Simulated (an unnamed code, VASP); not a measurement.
# TiAl2: VASP beside the unnamed code

```
Ti Al
1.0
     1.91461   -5.92017    0.00000
     1.91461    5.92017    0.00000
     0.00000    0.00000    4.00180
Ti Al
2 4
Cartesian
  1.9146 -1.8478 0.0000
  1.9146 1.8478 0.0000
  0.0000 0.0000 0.0000
  1.9146 -3.8716 2.0009
  1.9146 3.8716 2.0009
  1.9146 0.0000 2.0009
```

Change from the starting cell: volume 15.120 Å^3 an atom, stretch along c over the lengths across it, relative to the relaxed cell 1.0271.

Alike in both runs: task single point; functional LDA; k mesh 12 × 12 × 12; occupations gaussian, width 0.15 eV; no spin polarisation.

|  | VASP | unnamed code |
| --- | --- | --- |
| version | VASP 6.6.1 | unnamed code |
| potentials or method | VASP PAW LDA potentials, release 64 (Ti_sv, Al), cutoff 520 eV | scalar-relativistic, plane waves, PAW |
| valence electrons in the cell | 36 | 36 |

```csv
,VASP,unnamed code,unnamed code less VASP
gap on the k mesh at the Fermi level (eV),none,none,-
pressure (GPa),0.3,0.1,-0.17
"traceless stress, the component that is largest in VASP (GPa)",-2.67,-2.66,+0.012
rms of the force components (eV/Å),0.038,0.036,-0.0018
```

LDA's correlation is that of Perdew and Zunger in VASP and of Perdew and Wang (1992) in the unnamed code. Atom by atom the forces differ by 0.002 eV/Å (rms over components). A gap of «none» marks a metal or a gap that the smearing closes.

How long it took:

- unnamed code: 14 s of wall time on 4 threads of an Arm Neoverse V1, started by `dft run input.yaml --threads 4 --pin off --max-ram 8192MiB --backend cpu --events-out ev --progress --plain --runs-dir out`.

Each time is that of a single run on a shared host, so it is rough. A time includes anything else that the run computed. The unnamed code was a development build.
